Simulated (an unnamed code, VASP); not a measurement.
Two plane-wave programs on Nb

File INCAR:

```
PREC     = Accurate       # precision mode
ENCUT    = 500            # plane-wave cutoff, eV
EDIFF    = 1E-6           # SCF threshold, eV
ISMEAR   = 0              # smearing method
SIGMA    = 0.15           # smearing width, eV
LREAL    = False          # projectors in reciprocal space
LASPH    = True           # aspherical terms in the spheres
NELM     = 120            # most SCF steps
ALGO     = Normal         # electronic algorithm
ISIF     = 2              # what is computed and relaxed
LWAVE    = False          # write WAVECAR
LCHARG   = False          # write CHGCAR
GGA      = PS             # functional
NBANDS   = 12             # bands
GGA_COMPAT= False
```

Contents of KPOINTS:

```
regular mesh
0
Gamma
  20 20 20
```

POSCAR

```
Nb
1.0
    0.0000000000      2.0621250000      2.1150000000
    2.0621250000      0.0000000000      2.1150000000
    2.0621250000      2.0621250000      0.0000000000
Nb
1
Direct
    0.0000000000      0.0000000000      0.0000000000
```

Input for the unnamed code:

```yaml
crystal:
  lattice:
    - [0.0, 2.062125, 2.115]
    - [2.062125, 0.0, 2.115]
    - [2.062125, 2.062125, 0.0]
  atoms:
    - { symbol: Nb, position: [0.0, 0.0, 0.0] }
basis:
  ecutwfc: 420
kpoints:
  mp_grid: { grid: [20, 20, 20] }
hamiltonian:
  xc: pbesol
scf:
  occupations: { method: gaussian, width: 0.15 }
output:
  forces: true
  stress: true
  eigenvalues: true
```

Change from the starting cell: strain -0.025 along x and y, +0.000 along z, atoms carried along.

Alike in both runs: task single point; functional PBEsol; k mesh 20 × 20 × 20; occupations gaussian, width 0.15 eV; no spin polarisation.

|  | VASP | unnamed code |
| --- | --- | --- |
| version | VASP 6.6.1 | unnamed code |
| potentials or method | VASP PAW PBE potentials, release 64 (Nb_sv) | scalar-relativistic, plane waves, PAW |
| plane-wave cutoff (eV) | 500 | 420 |
| valence electrons in the cell | 13 | 13 |

|  | VASP | unnamed code | unnamed code less VASP |
| --- | --- | --- | --- |
| gap on the k mesh at the Fermi level (eV) | none | none | - |
| pressure (GPa) | 0.9 | 1.3 | +0.34 |
| traceless stress, the component that is largest in VASP (GPa) | 4.91 | 4.92 | +0.019 |

VASP's potentials were made for PBE, not for PBEsol. A gap of «none» marks a metal or a gap that the smearing closes.

How long it took:

- unnamed code: 5.1 s of wall time on 1 thread of an Arm Neoverse V2, started by `dft run input.yaml --threads 1 --pin off --max-ram 2560MiB --backend cpu --events-out ev --progress --plain --runs-dir out`.

Each run was timed once on a host shared with other jobs, which can slow it. A time includes anything else that the run computed. The unnamed code was a development build. These times show the scale of the cost.
